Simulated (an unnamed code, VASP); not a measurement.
## One calculation of Si, two programs

The input INCAR:

```
SYSTEM = Si
  ALGO = Normal
  EDIFF = 1E-7
  EDIFFG = -0.002
  ENCUT = 450
  GGA = PS
  GGA_COMPAT = .FALSE.
  IBRION = 2
  ISIF = 2
  ISMEAR = 0
  LASPH = .TRUE.
  LCHARG = .FALSE.
  LREAL = .FALSE.
  LWAVE = .FALSE.
  NELM = 120
  NELMIN = 4
  NSW = 60
  PREC = Accurate
  SIGMA = 0.01
```

The input KPOINTS:

```
k-points
0
G
  9 9 6
  0 0 0
```

POSCAR

```
Si
1.0
    3.8629871339      0.0000000000      0.0000000000
   -1.9314935670      3.3454449925      0.0000000000
    0.0000000000      0.0000000000      6.3017393285
Si
4
Direct
    0.3333333333      0.6666666667     -0.0008556435
    0.6666666667      0.3333333333      0.4991443565
    0.3333333333      0.6666666667      0.3748556435
    0.6666666667      0.3333333333      0.8748556435
```

Input for the unnamed code:

```yaml
crystal:
  lattice:
    - [3.8629871339, 0.0, 0.0]
    - [-1.931493567, 3.3454449925, 0.0]
    - [0.0, 0.0, 6.3017393285]
  atoms:
    - { symbol: Si, position: [0.3333333333, 0.6666666667, -0.0008556435] }
    - { symbol: Si, position: [0.6666666667, 0.3333333333, 0.4991443565] }
    - { symbol: Si, position: [0.3333333333, 0.6666666667, 0.3748556435] }
    - { symbol: Si, position: [0.6666666667, 0.3333333333, 0.8748556435] }
basis:
  ecutwfc: 420
kpoints:
  mp_grid: { grid: [9, 9, 6] }
hamiltonian:
  xc: pbesol
  pseudopotentials: { kind: paw, paw: { folder: soft_1 } }
scf:
  occupations: { method: gaussian, width: 0.01 }
output:
  forces: true
  stress: true
  eigenvalues: true
relax:
  adjacent_minimum: "off"
  f_tol: 0.002
  max_steps: 40
```

Change from the starting cell: strained cell.

Alike in both runs: task relaxation of the atoms; functional PBEsol; k mesh 9 × 9 × 6; occupations gaussian, width 0.01 eV; no spin polarisation.

|  | VASP | unnamed code |
| --- | --- | --- |
| version | VASP 6.6.1 | unnamed code |
| potentials or method | VASP PAW PBE potentials, release 64 (Si) | scalar-relativistic, plane waves, PAW |
| plane-wave cutoff (eV) | 450 | 420 |
| valence electrons in the cell | 16 | 16 |

The unnamed code gave:

| Property | Result |
| --- | --- |
| gap on the k mesh at the Fermi level, each at its own relaxed structure (eV) | 0.33 |

Which values does VASP return?

gap on the k mesh at the Fermi level, each at its own relaxed structure (eV): 0.32.

VASP's potentials were made for PBE, not for PBEsol, and the unnamed code warns of the same on its side. The unnamed code's warnings: stress scf threshold loose.

Cost of the runs:

|  | unnamed code | VASP |
| --- | --- | --- |
| wall time | 2.2 s | not given |
| run on | 4 threads | 1 core |
| processor | Arm Neoverse V2 | virtual AMD Turin |
| launch command | `dft run input.yaml --threads 4 --pin off --max-ram 10240MiB --backend cpu --events-out ev --progress --plain --runs-dir out` | `mpirun -np 1 vasp_std > vasp.out` |

Each run was timed once on a shared host, so it is rough. The unnamed code's time covers its whole relaxation, of 3 steps. The unnamed code was a development build. These times show the scale of the cost.
